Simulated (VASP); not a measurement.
# AcAs: single point with PBE

AcAs:

```xyz
2
Lattice="0.0000 3.3002 3.3002 3.3002 0.0000 3.3002 3.3002 3.3002 0.0000" Properties=species:S:1:pos:R:3 pbc="T T T"
Ac    3.3002    3.3002    3.3002
As    0.0000    0.0000    0.0000
```

* Program: VASP 6.6.1
* Task: single point
* Functional: PBE
* Potentials or basis: VASP PAW PBE potentials, release 64 (Ac, As)
* Cutoff: 520 eV
* k mesh: 10 × 10 × 10
* Occupations: gaussian, width 0.05 eV
* Spin: no spin polarisation
* Dipole correction: no
* Further INCAR settings: ALGO = Normal; EDIFF = 1e-06; NBANDS = 15

```
Pressure               : -3.9 GPa
Band gap on the k mesh : 0.13 eV (least direct gap 0.41 eV)
```

Levels at points of the mesh, in eV from the valence-band top:
```tsv
k point	band 6	band 7	band 8	band 9	band 10	band 11
(0.00, 0.00, 0.00)	0.00	0.00	0.00	1.80	1.81	1.81
(0.50, 0.00, 0.00)	-3.06	-1.48	-1.48	3.10	4.19	4.24
(0.50, 0.50, 0.00)	-1.04	-0.28	-0.28	0.13	3.67	3.88
```

It took 29 s on 1 thread of Intel(R) Xeon(R) 6975P-C (Granite Rapids) (shared host), peak memory 0.25 GiB.

Caveat: the cell stands under tension; spin-orbit coupling is left out, which moves the levels of the heavy elements. A k mesh can miss the band edges.
